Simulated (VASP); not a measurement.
Wanted: the native input for a VASP 6.6.1 run.

- Task: single point
- Functional: PBE
- Dispersion: D3(BJ)
- Potentials or basis: VASP PAW PBE potentials, release 64 (Se, W_sv)
- Cutoff: 520 eV
- k mesh: 9 × 9 × 1
- Occupations: gaussian, width 0.05 eV
- Spin: no spin polarisation
- Dipole correction: yes
- Further INCAR settings: ALGO = Normal; EDIFF = 1e-07; NBANDS = 35

The structure of WSe2 lies in POSCAR:

```
WSe2
1.0
    3.2854929709      0.0000000000      0.0000000000
   -1.6427464855      2.8453203767      0.0000000000
    0.0000000000      0.0000000000     24.2386466774
Se W
4 2
Direct
    0.3333333333      0.6666666667      0.1856539294
    0.3333333333      0.6666666667      0.3246601777
    0.3333333333      0.6666666667      0.4900984571
    0.3333333333      0.6666666667      0.6291047054
    0.6666666667      0.3333333333      0.2551570536
    0.0000000000      1.0000000000      0.5596015813
```

One way to write it, as run:

INCAR

```
PREC = Accurate
ENCUT = 520
EDIFF = 1E-7
ISMEAR = 0
SIGMA = 0.05
LREAL = F
LASPH = T
NELM = 60
ALGO = Normal
ISIF = 2
LWAVE = F
LCHARG = F
LDIPOL = T
IDIPOL = 3
DIPOL = 0.5 0.5 0.407
GGA = PE
IVDW = 12
NBANDS = 35
```

KPOINTS

```
Automatic mesh
0
Gamma
  9 9 1
```

Potentials or basis: VASP PAW PBE potentials, release 64 (Se, W_sv).

Command:

```sh
$ cat potpaw_PBE.64/Se/POTCAR potpaw_PBE.64/W_sv/POTCAR > POTCAR
$ mpirun -np 1 vasp_std > vasp.out
```

It gave:

```
Largest force              : 0.108 eV/Å
Band gap on the k mesh     : 1.61 eV (least direct gap 1.67 eV)
Dispersion energy per atom : -0.373 eV
```

Caveat: spin-orbit coupling is left out, which moves the levels of the heavy elements.

Run time: 91 s on 1 thread of Intel(R) Xeon(R) 6975P-C (Granite Rapids), with other jobs on the host, peak memory 0.35 GiB.
